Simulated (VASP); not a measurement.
# Cu3C (Pm-3n) in VASP: single point with PBE

Aim: the single point of Cu3C with PBE.

All numbers are computed with VASP 6.6.1; they aren't measurements. Logs are shortened: lines on timing, memory, paths and dates and some standing lists are left out, and cuts for length are marked.

## Step 1: The cell of the first run

It takes space group Pm-3n (No. 223, cubic). Conventional cell: a = 4.407 Å, b = 4.407 Å, c = 4.407 Å, α = 90.00°, β = 90.00°, γ = 90.00°. Cu (site symmetry -4m2) has 10 Cu at 2.20 to 2.70 Å and 4 C at 2.46 Å within 2.9 Å. Within 3.3 Å of C (site symmetry m-3) lie 12 Cu at 2.46 Å.

The cell was generated, and may not be a known phase.

## Step 2: Single point, PBE

Contents of INCAR:

```
SYSTEM = Cu3C
  ALGO = Normal
  EDIFF = 1E-6
  ENCUT = 600
  GGA = PE
  GGA_COMPAT = .FALSE.
  ISIF = 2
  ISMEAR = 0
  LASPH = .TRUE.
  LCHARG = .FALSE.
  LREAL = .FALSE.
  LWAVE = .FALSE.
  NBANDS = 47
  NELM = 120
  PREC = Accurate
  SIGMA = 0.2
```

Contents of KPOINTS:

```
k-points
0
G
  4 4 4
  0 0 0
```

Contents of POSCAR:

```
Cu3C
1.0
    4.4068569105      0.0000000000      0.0000000000
    0.0000000000      4.4068569105      0.0000000000
    0.0000000000      0.0000000000      4.4068569105
Cu C
6 2
Direct
    0.2500000000      0.0000000000      0.5000000000
    0.5000000000      0.7500000000      0.0000000000
    0.7500000000      0.0000000000      0.5000000000
    0.5000000000      0.2500000000      0.0000000000
    0.0000000000      0.5000000000      0.7500000000
    0.0000000000      0.5000000000      0.2500000000
    0.0000000000      0.0000000000      0.0000000000
    0.5000000000      0.5000000000      0.5000000000
```

Potentials or basis: VASP PAW PBE potentials, release 64 (Cu, C).

Started as:

```
$ cat potpaw_PBE.64/Cu/POTCAR potpaw_PBE.64/C/POTCAR > POTCAR
$ mpirun -np 1 vasp_std > vasp.out
```

OUTCAR:

```text
SYSTEM = Cu3C
   EDIFF = 1E-6
   ENCUT = 600
   GGA = PE
   ISIF = 2
   ISMEAR = 0
   LASPH = .TRUE.
   LREAL = .FALSE.
   NELM = 120
   PREC = Accurate

 ion  position               nearest neighbor table
   1  0.250  0.000  0.500-   3 2.20   3 2.20   4 2.70   5 2.70   6 2.70   2 2.70   4 2.70   5 2.70
                             6 2.70   2 2.70
   2  0.500  0.750  0.000-   4 2.20   4 2.20   1 2.70   5 2.70   6 2.70   1 2.70   3 2.70   3 2.70
                             5 2.70   6 2.70
   3  0.750  0.000  0.500-   1 2.20   1 2.20   4 2.70   5 2.70   6 2.70   2 2.70   4 2.70   5 2.70
                             6 2.70   2 2.70
   4  0.500  0.250  0.000-   2 2.20   2 2.20   3 2.70   5 2.70   6 2.70   1 2.70   3 2.70   1 2.70
                             5 2.70   6 2.70
   5  0.000  0.500  0.750-   6 2.20   6 2.20   3 2.70   4 2.70   1 2.70   2 2.70   1 2.70   3 2.70
                             2 2.70   4 2.70
   6  0.000  0.500  0.250-   5 2.20   5 2.20   3 2.70   4 2.70   1 2.70   2 2.70   1 2.70   3 2.70
                             2 2.70   4 2.70
   7  0.000  0.000  0.000-
   8  0.500  0.500  0.500-

  LATTYP: Found a simple cubic cell.
 ALAT       =     4.4068569105

  Lattice vectors:

 A1 = (   4.4068569105,   0.0000000000,   0.0000000000)
 A2 = (   0.0000000000,   4.4068569105,   0.0000000000)
 A3 = (   0.0000000000,   0.0000000000,   4.4068569105)

Analysis of symmetry for initial positions (statically):
=====================================================================
 Subroutine PRICEL returns:
 Original cell was already a primitive cell.

 Routine SETGRP: Setting up the symmetry group for a
 simple cubic supercell.

 Subroutine GETGRP returns: Found 48 space group operations
 (whereof 24 operations were pure point group operations)
 out of a pool of 48 trial point group operations.

The static configuration has the point symmetry T_h .
 The point group associated with its full space group is O_h .

Analysis of symmetry for dynamics (positions and initial velocities):
=====================================================================
 Subroutine PRICEL returns:
 Original cell was already a primitive cell.

 Routine SETGRP: Setting up the symmetry group for a
 simple cubic supercell.

 Subroutine GETGRP returns: Found 48 space group operations
 (whereof 24 operations were pure point group operations)
 out of a pool of 48 trial point group operations.

The dynamic configuration has the point symmetry T_h .
 The point group associated with its full space group is O_h .

 Subroutine INISYM returns: Found 48 space group operations
 (whereof 24 operations are pure point group operations),
 and found     1 'primitive' translations

----------------------------------------------------------------------------------------

                                     Primitive cell

  volume of cell :      85.5829

  direct lattice vectors                    reciprocal lattice vectors
     4.406856911  0.000000000  0.000000000     0.226919099  0.000000000  0.000000000
     0.000000000  4.406856911  0.000000000     0.000000000  0.226919099  0.000000000
     0.000000000  0.000000000  4.406856911     0.000000000  0.000000000  0.226919099

  length of vectors
     4.406856911  4.406856911  4.406856911     0.226919099  0.226919099  0.226919099

  position of ions in fractional coordinates (direct lattice)
     0.250000000  0.000000000  0.500000000
     0.500000000  0.750000000  0.000000000
     0.750000000  0.000000000  0.500000000
     0.500000000  0.250000000  0.000000000
     0.000000000  0.500000000  0.750000000
     0.000000000  0.500000000  0.250000000
     0.000000000  0.000000000  0.000000000
     0.500000000  0.500000000  0.500000000

  ion indices of the primitive-cell ions
   primitive index   ion index
                 1           1
                 2           2
                 3           3
                 4           4
                 5           5
                 6           6
                 7           7
                 8           8

----------------------------------------------------------------------------------------

 KPOINTS: k-points

Automatic generation of k-mesh.
 Grid dimensions read from file:
 generate k-points for:    4    4    4

 Generating k-lattice:

  Cartesian coordinates                     Fractional coordinates (reciprocal lattice)
     0.056729775  0.000000000  0.000000000     0.250000000  0.000000000  0.000000000
     0.000000000  0.056729775  0.000000000     0.000000000  0.250000000  0.000000000
     0.000000000  0.000000000  0.056729775     0.000000000  0.000000000  0.250000000

  Length of vectors
     0.056729775  0.056729775  0.056729775

  Shift w.r.t. Gamma in fractional coordinates (k-lattice)
     0.000000000  0.000000000  0.000000000

 Subroutine IBZKPT returns following result:
 ===========================================

 Found     10 irreducible k-points:

 Following reciprocal coordinates:
            Coordinates               Weight
  0.000000  0.000000  0.000000      1.000000
  0.250000  0.000000  0.000000      6.000000
  0.500000  0.000000  0.000000      3.000000
  0.250000  0.250000  0.000000     12.000000
  0.500000  0.250000  0.000000     12.000000
  0.500000  0.500000  0.000000      3.000000
  0.250000  0.250000  0.250000      8.000000
  0.500000  0.250000  0.250000     12.000000
  0.500000  0.500000  0.250000      6.000000
  0.500000  0.500000  0.500000      1.000000
   k-points           NKPTS =     10   k-points in BZ     NKDIM =     10   number of bands    NBANDS=     47
   number of dos      NEDOS =    301   number of ions     NIONS =      8
   total plane-waves  NPLWV =  46656
   dimension x,y,z NGX =    36 NGY =   36 NGZ =   36
   dimension x,y,z NGXF=    72 NGYF=   72 NGZF=   72
   ions per type =               6   2
   NGX,Y,Z   is equivalent  to a cutoff of  13.58, 13.58, 13.58 a.u.
   NGXF,Y,Z  is equivalent  to a cutoff of  27.16, 27.16, 27.16 a.u.
 SYSTEM =  Cu3C
   PREC   = accura    normal or accurate (medium, high low for compatibility)
   ISTART =      0    job   : 0-new  1-cont  2-samecut
   ICHARG =      2    charge: 1-file 2-atom 10-const
   ISPIN  =      1    spin polarized calculation?
   LNONCOLLINEAR =      F non collinear calculations
   LSORBIT =      F    spin-orbit coupling
   LASPH  =      T    aspherical Exc in radial PAW
   ENCUT  =  600.0 eV  44.10 Ry    6.64 a.u.   8.80  8.80  8.80*2*pi/ulx,y,z
   NELM   =    120;   NELMIN=  2; NELMDL= -5     # of ELM steps
   EDIFF  = 0.1E-05   stopping-criterion for ELM
   LREAL  =      F    real-space projection
   EDIFFG = 0.1E-04   stopping-criterion for IOM
   NSW    =      0    number of steps for IOM
   IBRION =     -1    ionic relax: 0-MD 1-quasi-New 2-CG
   NFREE  =      0    steps in history (QN), initial steepest desc. (CG)
   ISIF   =      2    stress and relaxation
   ISYM   =      2    0-nonsym 1-usesym 2-fastsym
   POTIM  = 0.5000    time-step for ionic-motion
   TEBEG  =    0.0;   TEEND  =   0.0 temperature during run
   PSTRESS=    0.0 pullay stress
   NELECT =      74.0000    total number of electrons
   NUPDOWN=      -1.0000    fix difference up-down
   EMIN   =  10.00;   EMAX   =-10.00  energy-range for DOS
   EFERMI =   0.00;   METHOD = LEGACY
   ISMEAR =     0;   SIGMA  =   0.20  broadening in eV -4-tet -1-fermi 0-gaus
   EFERMI_NEDOS =   21; number of points for ismear=-14 and -15
   IALGO  =     38    algorithm
   IMIX   =      4    mixing-type and parameters
     AMIX     =   0.40;   BMIX     =  1.00
     AMIX_MAG =   1.60;   BMIX_MAG =  1.00
  volume/ion in A,a.u.               =      10.70        72.19
  Fermi-wavevector in a.u.,A,eV,Ry     =   1.559636  2.947284 33.095668  2.432463
  Thomas-Fermi vector in A             =   2.662965
   LORBIT       =      0    0 simple, 1 ext, 2 COOP (PROOUT), +10 PAW based schemes
   GGA     = PE    functional components
   LHFCALC =     F    Hartree Fock is set to
   AEXX    =    0.0000 exact exchange contribution
   IVDW    =     0    specifies the selected vdW correction
   LEPSILON=     F    determine dielectric tensor
   LRPA    =     F    only Hartree local field effects (RPA)
 non-spin polarized calculation
 Gauss-broadening in eV      SIGMA  =   0.20
  energy-cutoff  :      600.00
  volume of cell :       85.58
 maximum number of plane-waves:      2897
 NGX is ok and might be reduce to    36

 number of electron      74.0000011 magnetization

 Free energy of the ion-electron system (eV)
  ---------------------------------------------------
  ext. energy  EPLUGINS =         0.00000000
  ---------------------------------------------------
  free energy    TOTEN  =       -31.77340861 eV

  energy without entropy =      -31.67105514  energy(sigma->0) =      -31.72223187

 E-fermi :   7.6952     XC(G=0): -12.6904

 val. band max:        7.6605821344   @ k =   0.5000   0.2500   0.0000
 cond. band min:       7.7375376046   @ k =   0.2500   0.0000   0.0000
 fundamental gap:      0.0769554702
 Fermi energy:         7.6951760824

 k-point     1 :       0.0000    0.0000    0.0000
  band No.  band energies     occupation
      1      -4.8097      2.00000
      2      -2.5280      2.00000
      3       2.4608      2.00000
      4       2.4608      2.00000
      5       2.4974      2.00000
      6       2.4974      2.00000
[... 39 lines left out ...]
     46      14.8728      0.00000
     47      14.8729      0.00000

 k-point     2 :       0.2500    0.0000    0.0000
  band No.  band energies     occupation
      1      -4.4489      2.00000
      2      -2.7501      2.00000
      3       1.5941      2.00000
      4       1.9197      2.00000
      5       2.5541      2.00000
      6       2.5541      2.00000
[... 392 lines left out ...]
 k-point    10 :       0.5000    0.5000    0.5000
  band No.  band energies     occupation
      1      -2.8223      2.00000
      2      -2.8223      2.00000
      3       1.9773      2.00000
      4       1.9773      2.00000
      5       1.9773      2.00000
      6       1.9773      2.00000
[... 39 lines left out ...]
     46      14.1277      0.00000
     47      19.7620      0.00000

------------------------ aborting loop because EDIFF is reached ----------------------------------------

  FORCE on cell =-STRESS in cart. coord.  units (eV):
  Direction    XX          YY          ZZ          XY          YZ          ZX
  --------------------------------------------------------------------------------------
  -------------------------------------------------------------------------------------
  Total        0.1597919      0.1597919      0.1597919      0.0000000     -0.0000000      0.0000000
  in kB        2.9914277      2.9914277      2.9914277      0.0000000     -0.0000000      0.0000000
  external PRESSURE =       2.9914277 kB  Pullay stress =       0.0000000 kB

 VOLUME and BASIS-vectors are now :
 -----------------------------------------------------------------------------
  energy-cutoff  :      600.00
  volume of cell :       85.58
      direct lattice vectors                 reciprocal lattice vectors
     4.406856911  0.000000000  0.000000000     0.226919099  0.000000000  0.000000000
     0.000000000  4.406856911  0.000000000     0.000000000  0.226919099  0.000000000
     0.000000000  0.000000000  4.406856911     0.000000000  0.000000000  0.226919099

 POSITION                                       TOTAL-FORCE (eV/Angst)
 -----------------------------------------------------------------------------------
      1.10171      0.00000      2.20343         0.000000      0.000000     -0.000000
      2.20343      3.30514      0.00000         0.000000      0.000000      0.000000
      3.30514      0.00000      2.20343        -0.000000      0.000000      0.000000
      2.20343      1.10171      0.00000        -0.000000     -0.000000     -0.000000
      0.00000      2.20343      3.30514        -0.000000     -0.000000      0.000000
      0.00000      2.20343      1.10171        -0.000000     -0.000000     -0.000000
      0.00000      0.00000      0.00000        -0.000000     -0.000000      0.000000
      2.20343      2.20343      2.20343        -0.000000     -0.000000      0.000000
 -----------------------------------------------------------------------------------
    total drift:                                0.000000      0.000000     -0.000000

  FREE ENERGIE OF THE ION-ELECTRON SYSTEM (eV)
  ---------------------------------------------------
  free  energy   TOTEN  =       -31.7734086100 eV

  energy  without entropy=      -31.6710551376  energy(sigma->0) =      -31.72223187
```

Run time: 1.8 min. Hardware: 1 thread of Intel Xeon 8481C, shared host; peak memory 0.21 GiB.

What came out:

```
Free energy            : -31.7734 eV
Pressure               : 0.3 GPa
Band gap on the k mesh : zero (bands 37 and 38 overlap by 1.95 eV)
```

The gap in the log of VASP goes by the Fermi energy; the results here count the filled bands.